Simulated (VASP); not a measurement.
# WC in VASP: relaxation of the atoms with PBE

Aim: the relaxation of the atoms of WC with PBE.

Everything below comes from runs of VASP 6.6.1. Logs are shortened: lines on timing, memory, paths and dates and some standing lists are left out, and cuts for length are marked.

### Step 1. The cell of the first run

The cell holds a slab with vacuum, 24 atoms: a = 5.803 Å, b = 5.803 Å, c = 19.085 Å, α = 90.00°, β = 90.00°, γ = 120.00°.

### Step 2. Relaxation of the atoms, PBE

The input, INCAR:

```
  PREC = Accurate
  ENCUT = 520
  EDIFF = 1E-6
  ISMEAR = -1
  SIGMA = 0.1
  LREAL = Auto
  LASPH = True
  NELM = 80
  ALGO = Normal
  ISIF = 2
  LWAVE = False
  LCHARG = False
  GGA = PE
  IBRION = 2
  NSW = 45
  EDIFFG = -0.08
  KPAR = 2
```

The input, KPOINTS:

```
Automatic mesh
0
Gamma
  3 3 1
```

The input, POSCAR:

```
WC
1.0
    5.8034000000      0.0000000000      0.0000000000
   -2.9017000000      5.0258920000      0.0000000000
    0.0000000000      0.0000000000     19.0850000000
W C
12 12
Selective dynamics
Direct
    0.0000000000      0.0000000000      0.0523972000  F F F
    0.0000000000      0.0000000000      0.2008908000  T T T
    0.0000000000      0.0000000000      0.3493843000  T T T
    0.0000000000      0.5000000000      0.0523972000  F F F
    0.0000000000      0.5000000000      0.2008908000  T T T
    0.0000000000      0.5000000000      0.3493843000  T T T
    0.5000000000      0.0000000000      0.0523972000  F F F
    0.5000000000      0.0000000000      0.2008908000  T T T
    0.5000000000      0.0000000000      0.3493843000  T T T
    0.5000000000      0.5000000000      0.0523972000  F F F
    0.5000000000      0.5000000000      0.2008908000  T T T
    0.5000000000      0.5000000000      0.3493843000  T T T
    0.3333333000      0.1666667000      0.1266440000  F F F
    0.3333333000      0.1666667000      0.2751375000  T T T
    0.3333333000      0.1666667000      0.4236311000  T T T
    0.3333333000      0.6666667000      0.1266440000  F F F
    0.3333333000      0.6666667000      0.2751375000  T T T
    0.3333333000      0.6666667000      0.4236311000  T T T
    0.8333333000      0.1666667000      0.1266440000  F F F
    0.8333333000      0.1666667000      0.2751375000  T T T
    0.8333333000      0.1666667000      0.4236311000  T T T
    0.8333333000      0.6666667000      0.1266440000  F F F
    0.8333333000      0.6666667000      0.2751375000  T T T
    0.8333333000      0.6666667000      0.4236311000  T T T
```

Potentials or basis: VASP PAW PBE potentials, release 64 (W_sv, C).

On the command line:

```console
$ cat potpaw_PBE.64/W_sv/POTCAR potpaw_PBE.64/C/POTCAR > POTCAR
$ mpirun -np 2 vasp_std > vasp.out
```

OUTCAR:

```text
PREC = Accurate
   ENCUT = 520
   EDIFF = 1E-6
   ISMEAR = -1
   LREAL = Auto
   LASPH = True
   NELM = 80
   ISIF = 2
   GGA = PE
   IBRION = 2
   NSW = 45
   EDIFFG = -0.08

 ion  position               nearest neighbor table
   1  0.000  0.000  0.052-  13 2.19  22 2.19  19 2.19   2 2.83   7 2.90   7 2.90   4 2.90   4 2.90
                            10 2.90  10 2.90
   2  0.000  0.000  0.201-  14 2.19  23 2.19  20 2.19  13 2.19  22 2.19  19 2.19   3 2.83   1 2.83
                             8 2.90   8 2.90  11 2.90   5 2.90   5 2.90  11 2.90
   3  0.000  0.000  0.349-  14 2.19  15 2.19  23 2.19  24 2.19  20 2.19  21 2.19   2 2.83   9 2.90
                             9 2.90  12 2.90   6 2.90   6 2.90  12 2.90
   4  0.000  0.500  0.052-  16 2.19  19 2.19  22 2.19   5 2.83  10 2.90  10 2.90   7 2.90   1 2.90
                             1 2.90   7 2.90
   5  0.000  0.500  0.201-  17 2.19  20 2.19  23 2.19  16 2.19  19 2.19  22 2.19   6 2.83   4 2.83
                            11 2.90  11 2.90   2 2.90   2 2.90   8 2.90   8 2.90
   6  0.000  0.500  0.349-  17 2.19  18 2.19  20 2.19  21 2.19  23 2.19  24 2.19   5 2.83  12 2.90
                            12 2.90   3 2.90   3 2.90   9 2.90   9 2.90
   7  0.500  0.000  0.052-  19 2.19  16 2.19  13 2.19   8 2.83   1 2.90   1 2.90   4 2.90  10 2.90
                            10 2.90   4 2.90
   8  0.500  0.000  0.201-  20 2.19  17 2.19  14 2.19  19 2.19  16 2.19  13 2.19   9 2.83   7 2.83
                             2 2.90   2 2.90  11 2.90  11 2.90   5 2.90   5 2.90
   9  0.500  0.000  0.349-  20 2.19  21 2.19  17 2.19  18 2.19  14 2.19  15 2.19   8 2.83   3 2.90
[... 26 lines left out ...]
 A1 = (   5.8034000000,   0.0000000000,   0.0000000000)
 A2 = (  -2.9017000000,   5.0258920000,   0.0000000000)
 A3 = (   0.0000000000,   0.0000000000,  19.0850000000)

Analysis of symmetry for initial positions (statically):
=====================================================================
 Subroutine PRICEL returns following result:

  LATTYP: Found a hexagonal cell.
 ALAT       =     2.9017000000
 C/A-ratio  =     6.5771788951
[... 12 lines left out ...]
 Subroutine GETGRP returns: Found  6 space group operations
 (whereof  6 operations were pure point group operations)
 out of a pool of 24 trial point group operations.

The static configuration has the point symmetry C_3v.

Analysis of symmetry for dynamics (positions and initial velocities):
=====================================================================
 Subroutine PRICEL returns following result:

  LATTYP: Found a hexagonal cell.
 ALAT       =     2.9017000000
 C/A-ratio  =     6.5771788951
[... 12 lines left out ...]
 Subroutine GETGRP returns: Found  6 space group operations
 (whereof  6 operations were pure point group operations)
 out of a pool of 24 trial point group operations.

The dynamic configuration has the point symmetry C_3v.

Analysis of constrained symmetry for selective dynamics:
=====================================================================
 Subroutine PRICEL returns following result:

  LATTYP: Found a hexagonal cell.
 ALAT       =     2.9017000000
 C/A-ratio  =     6.5771788951
[... 12 lines left out ...]
 Subroutine GETGRP returns: Found  6 space group operations
 (whereof  6 operations were pure point group operations)
 out of a pool of 24 trial point group operations.

The constrained configuration has the point symmetry C_3v.

 Subroutine INISYM returns: Found  6 space group operations
 (whereof  6 operations are pure point group operations),
 and found     4 'primitive' translations

----------------------------------------------------------------------------------------

                                     Primitive cell

  volume of cell :     139.1643

  direct lattice vectors                    reciprocal lattice vectors
     2.901700000  0.000000000  0.000000000     0.344625564  0.198969656  0.000000000
    -1.450850000  2.512946000  0.000000000     0.000000000  0.397939311  0.000000000
     0.000000000  0.000000000 19.085000000     0.000000000  0.000000000  0.052397171

  length of vectors
     2.901700000  2.901700074 19.085000000     0.397939321  0.397939311  0.052397171

  position of ions in fractional coordinates (direct lattice)
     0.000000000  0.000000000  0.052397200
     0.000000000  0.000000000  0.200890800
     0.000000000  0.000000000  0.349384300
     0.666666600  0.333333400  0.126644000
     0.666666600  0.333333400  0.275137500
     0.666666600  0.333333400  0.423631100

  ion indices of the primitive-cell ions
   primitive index   ion index
                 1           1
                 2           2
                 3           3
                 4          19
                 5          20
                 6          21

----------------------------------------------------------------------------------------

 KPOINTS: Automatic mesh

Automatic generation of k-mesh.
 Grid dimensions read from file:
 generate k-points for:    3    3    1

 Generating k-lattice:

  Cartesian coordinates                     Fractional coordinates (reciprocal lattice)
     0.057437594  0.033161609  0.000000000     0.333333333  0.000000000  0.000000000
     0.000000000  0.066323219  0.000000000     0.000000000  0.333333333  0.000000000
     0.000000000  0.000000000  0.052397171     0.000000000  0.000000000  1.000000000

  Length of vectors
     0.066323220  0.066323219  0.052397171

  Shift w.r.t. Gamma in fractional coordinates (k-lattice)
     0.000000000  0.000000000  0.000000000

 Subroutine IBZKPT returns following result:
 ===========================================

 Found      3 irreducible k-points:

 Following reciprocal coordinates:
            Coordinates               Weight
  0.000000  0.000000  0.000000      1.000000
  0.333333  0.000000  0.000000      6.000000
  0.333333  0.333333  0.000000      2.000000
   k-points           NKPTS =      3   k-points in BZ     NKDIM =      3   number of bands    NBANDS=    129
   number of dos      NEDOS =    301   number of ions     NIONS =     24
   total plane-waves  NPLWV = 331776
   dimension x,y,z NGX =    48 NGY =   48 NGZ =  144
   dimension x,y,z NGXF=    96 NGYF=   96 NGZF=  288
   ions per type =              12  12
   NGX,Y,Z   is equivalent  to a cutoff of  13.75, 13.75, 12.54 a.u.
   NGXF,Y,Z  is equivalent  to a cutoff of  27.50, 27.50, 25.09 a.u.
 SYSTEM =  unknown system
   PREC   = accura    normal or accurate (medium, high low for compatibility)
   ISTART =      0    job   : 0-new  1-cont  2-samecut
   ICHARG =      2    charge: 1-file 2-atom 10-const
   ISPIN  =      1    spin polarized calculation?
   LNONCOLLINEAR =      F non collinear calculations
   LSORBIT =      F    spin-orbit coupling
   LASPH  =      T    aspherical Exc in radial PAW
   ENCUT  =  520.0 eV  38.22 Ry    6.18 a.u.  10.79 10.79 35.49*2*pi/ulx,y,z
   NELM   =     80;   NELMIN=  2; NELMDL= -5     # of ELM steps
   EDIFF  = 0.1E-05   stopping-criterion for ELM
   LREAL  =      T    real-space projection
   EDIFFG = -.8E-01   stopping-criterion for IOM
   NSW    =     45    number of steps for IOM
   IBRION =      2    ionic relax: 0-MD 1-quasi-New 2-CG
   NFREE  =      1    steps in history (QN), initial steepest desc. (CG)
   ISIF   =      2    stress and relaxation
   ISYM   =      2    0-nonsym 1-usesym 2-fastsym
   POTIM  = 0.5000    time-step for ionic-motion
   TEBEG  =    0.0;   TEEND  =   0.0 temperature during run
   PSTRESS=    0.0 pullay stress
   NELECT =     216.0000    total number of electrons
   NUPDOWN=      -1.0000    fix difference up-down
   EMIN   =  10.00;   EMAX   =-10.00  energy-range for DOS
   EFERMI =   0.00;   METHOD = LEGACY
   ISMEAR =    -1;   SIGMA  =   0.10  broadening in eV -4-tet -1-fermi 0-gaus
   EFERMI_NEDOS =   21; number of points for ismear=-14 and -15
   IALGO  =     38    algorithm
   IMIX   =      4    mixing-type and parameters
     AMIX     =   0.40;   BMIX     =  1.00
     AMIX_MAG =   1.60;   BMIX_MAG =  1.00
  volume/ion in A,a.u.               =      23.19       156.52
  Fermi-wavevector in a.u.,A,eV,Ry     =   1.194071  2.256467 19.399261  1.425805
  Thomas-Fermi vector in A             =   2.330070
   LORBIT       =      0    0 simple, 1 ext, 2 COOP (PROOUT), +10 PAW based schemes
   GGA     = PE    functional components
   LHFCALC =     F    Hartree Fock is set to
   AEXX    =    0.0000 exact exchange contribution
   IVDW    =     0    specifies the selected vdW correction
   LEPSILON=     F    determine dielectric tensor
   LRPA    =     F    only Hartree local field effects (RPA)
 conjugate gradient relaxation of ions
 non-spin polarized calculation
  energy-cutoff  :      520.00
  volume of cell :      556.66
 maximum number of plane-waves:     14997
 NGX is ok and might be reduce to    48

--------------------------------------- Ionic step        1  -------------------------------------------

 number of electron     215.9999990 magnetization

 Free energy of the ion-electron system (eV)
  ---------------------------------------------------
  ext. energy  EPLUGINS =         0.00000000
  ---------------------------------------------------
  free energy    TOTEN  =      -248.57180332 eV

  energy without entropy =     -248.24372581  energy(sigma->0) =     -248.40776457

------------------------ aborting loop because EDIFF is reached ----------------------------------------

  FORCE on cell =-STRESS in cart. coord.  units (eV):
  Direction    XX          YY          ZZ          XY          YZ          ZX
  --------------------------------------------------------------------------------------
  -------------------------------------------------------------------------------------
  Total       -0.5895496     -0.5895497    -18.3643459      0.0000000      0.0000000     -0.0000000
  in kB       -1.6968487     -1.6968488    -52.8564784      0.0000000      0.0000000     -0.0000000
  external PRESSURE =     -18.7500586 kB  Pullay stress =       0.0000000 kB
[... 155 lines left out ...]
  FREE ENERGIE OF THE ION-ELECTRON SYSTEM (eV)
  ---------------------------------------------------
  free  energy   TOTEN  =      -251.9629885579 eV

  energy  without entropy=     -251.8288444217  energy(sigma->0) =     -251.89591649

[... ionic steps 4 to 9 ...]

--------------------------------------- Ionic step       10  -------------------------------------------

 number of electron     216.0000001 magnetization

------------------------ aborting loop because EDIFF is reached ----------------------------------------
[... 111 lines left out ...]
--------------------------------------- Ionic step       12  -------------------------------------------

 number of electron     215.9999981 magnetization

 Free energy of the ion-electron system (eV)
  ---------------------------------------------------
  ext. energy  EPLUGINS =         0.00000000
  ---------------------------------------------------
  free energy    TOTEN  =      -252.19161233 eV

  energy without entropy =     -252.07780274  energy(sigma->0) =     -252.13470753

 E-fermi :   2.1079     XC(G=0):  -7.1976

 val. band max:        1.8632754997   @ k =   0.0000   0.0000   0.0000
 cond. band min:       2.1399553168   @ k =   0.0000   0.0000   0.0000
 fundamental gap:      0.2766798171
 Fermi energy:         2.1079075787

 k-point     1 :       0.0000    0.0000    0.0000
  band No.  band energies     occupation
      1     -72.1111      2.00000
      2     -72.0520      2.00000
      3     -72.0520      2.00000
      4     -72.0520      2.00000
      5     -71.9974      2.00000
      6     -71.9910      2.00000
[... 358 lines left out ...]
    119       3.9848      0.00000
    120       4.1480      0.00000
 [bands above 120 left out]

------------------------ aborting loop because EDIFF is reached ----------------------------------------

  FORCE on cell =-STRESS in cart. coord.  units (eV):
  Direction    XX          YY          ZZ          XY          YZ          ZX
  --------------------------------------------------------------------------------------
  -------------------------------------------------------------------------------------
  Total       11.2230406     11.2230414     -6.4950977     -0.0000000      0.0000000     -0.0000000
  in kB       32.3022888     32.3022910    -18.6942673     -0.0000000      0.0000000     -0.0000000
  external PRESSURE =      15.3034375 kB  Pullay stress =       0.0000000 kB
[... 39 lines left out ...]
  FREE ENERGIE OF THE ION-ELECTRON SYSTEM (eV)
  ---------------------------------------------------
  free  energy   TOTEN  =      -252.1916123289 eV

  energy  without entropy=     -252.0778027363  energy(sigma->0) =     -252.13470753

 reached required accuracy - stopping structural energy minimisation
```

Run time: 53 min. Hardware: 2 MPI ranks of Intel Xeon Platinum 8259CL at 2.50GHz (Skylake/Cascade Lake), shared host; peak memory 0.77 GiB.

What came out:

```yaml
Free_energy: -252.1916 eV
Energy_gained_by_relaxing: 150.8 meV/atom
Ionic_steps: 12
Band_gap_on_the_k_mesh: zero (bands 108 and 109 overlap by 1.03 eV)
```

The path:
| step | energy change (eV) | largest force on free atoms (eV/Å) | pressure (GPa) |
| --- | --- | --- | --- |
| 1 | 0.0000 | 5.7659 | -1.88 |
| 2 | -1.1315 | 6.1475 | 4.29 |
| 3 | -3.3912 | 0.8529 | 0.10 |
| 4 | -3.3922 | 0.8457 | 0.01 |
| 5 | -3.5643 | 0.4372 | 0.68 |
| 6 | -3.5676 | 0.4416 | 0.79 |
| 7 | -3.5893 | 0.2983 | 0.80 |
| 8 | -3.5950 | 0.1984 | 0.79 |
| 9 | -3.6017 | 0.1673 | 1.00 |
| 10 | -3.6018 | 0.1756 | 1.03 |
| 11 | -3.6082 | 0.1449 | 1.16 |
| 12 | -3.6198 | 0.0732 | 1.53 |

Final structure:
```
W C
1.0
     5.80340    0.00000    0.00000
    -2.90170    5.02589    0.00000
     0.00000    0.00000   19.08500
W C
12 12
Direct
  0.00000 0.00000 0.05240
  0.00000 0.00000 0.20191
  0.00000 0.00000 0.35493
  0.00000 0.50000 0.05240
  0.00000 0.50000 0.20191
  0.00000 0.50000 0.35493
  0.50000 0.00000 0.05240
  0.50000 0.00000 0.20191
  0.50000 0.00000 0.35493
  0.50000 0.50000 0.05240
  0.50000 0.50000 0.20191
  0.50000 0.50000 0.35493
  0.33333 0.16667 0.12664
  0.33333 0.16667 0.27476
  0.33333 0.16667 0.41299
  0.33333 0.66667 0.12664
  0.33333 0.66667 0.27476
  0.33333 0.66667 0.41299
  0.83333 0.16667 0.12664
  0.83333 0.16667 0.27476
  0.83333 0.16667 0.41299
  0.83333 0.66667 0.12664
  0.83333 0.66667 0.27476
  0.83333 0.66667 0.41299
```

Caveat: the k points lie up to 0.42 Å⁻¹ apart, too coarse for converged energies and pressures of a metal; there is no dipole correction, which matters where the two faces differ; spin-orbit coupling is left out, which moves the levels of the heavy elements.

The gap in the log of VASP goes by the Fermi energy; the results here count the filled bands.